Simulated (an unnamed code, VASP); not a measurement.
Two plane-wave programs on SiGe

The input INCAR:

```
SYSTEM = SiGe
  ALGO = Normal
  DIPOL = 0.5 0.5 0.398
  EDIFF = 1E-6
  ENCUT = 410
  GGA = PE
  GGA_COMPAT = .False.
  IDIPOL = 3
  ISIF = 2
  ISMEAR = 0
  IVDW = 12
  LASPH = .True.
  LCHARG = .False.
  LDIPOL = .True.
  LREAL = .False.
  LWAVE = .False.
  NBANDS = 26
  NELM = 120
  NELMDL = -8
  PREC = Accurate
  SIGMA = 0.1
```

Contents of KPOINTS:

```
k-points
0
Gamma
  9 9 1
  0 0 0
```

POSCAR

```
SiGe
1.0
    3.9205605378      0.0000000000      0.0000000000
   -1.9602802689      3.3953050228      0.0000000000
    0.0000000000      0.0000000000     18.6764415326
Si Ge
2 2
Direct
    0.3333333333      0.6666666667      0.2724405909
    0.5000000000      1.0000000000      0.5555898598
    0.6666666667      0.3333333333      0.2409452567
    0.8333333333      0.6666666667      0.5240945257
```

Input for the unnamed code:

```yaml
crystal:
  lattice:
    - [3.9205605378, 0.0, 0.0]
    - [-1.9602802689, 3.3953050228, 0.0]
    - [0.0, 0.0, 18.6764415326]
  atoms:
    - { symbol: Si, position: [0.3333333333, 0.6666666667, 0.2724405909] }
    - { symbol: Ge, position: [0.6666666667, 0.3333333333, 0.2409452567] }
    - { symbol: Si, position: [0.5, 1.0, 0.5555898598] }
    - { symbol: Ge, position: [0.8333333333, 0.6666666667, 0.5240945257] }
basis:
  ecutwfc: 420
kpoints:
  mp_grid: { grid: [9, 9, 1] }
hamiltonian:
  xc: pbe
  dispersion: d3bj
scf:
  occupations: { method: gaussian, width: 0.1 }
output:
  forces: true
  eigenvalues: true
efield:
  axis: 3
  dipole_correction: true
  ramp_width: 0.04
```

Alike in both runs: task single point; functional PBE; dispersion D3(BJ); k mesh 9 × 9 × 1; occupations gaussian, width 0.1 eV; no spin polarisation.

|  | VASP | unnamed code |
| --- | --- | --- |
| version | VASP 6.6.1 | unnamed code |
| potentials or method | VASP PAW PBE potentials, release 64 (Si, Ge_d), cutoff 410 eV | scalar-relativistic, plane waves, PAW |
| valence electrons in the cell | 36 | 36 |

|  | VASP | unnamed code | unnamed code less VASP |
| --- | --- | --- | --- |
| gap on the k mesh at the Fermi level (eV) | 0.18 | 0.18 | 0.000 |
| least direct gap on the mesh (eV) | 0.18 | 0.18 | 0.000 |
| rms of the force components (eV/Å) | 0.030 | 0.031 | +0.0013 |

Cost of the runs:

|  | unnamed code | VASP |
| --- | --- | --- |
| wall time | 11 s | not given |
| run on | 1 thread | 1 core |
| processor | Arm Neoverse V1 | Intel Xeon Platinum 8488C (Sapphire Rapids) |
| launch command | `dft run input.yaml --threads 1 --pin off --max-ram 3072MiB --backend cpu --events-out ev --progress --plain --runs-dir out` | `mpirun -np 1 vasp_std > vasp.out` |

Each run was timed once on a host shared with other jobs, which can slow it. A time includes anything else that the run computed. The unnamed code was a development build.
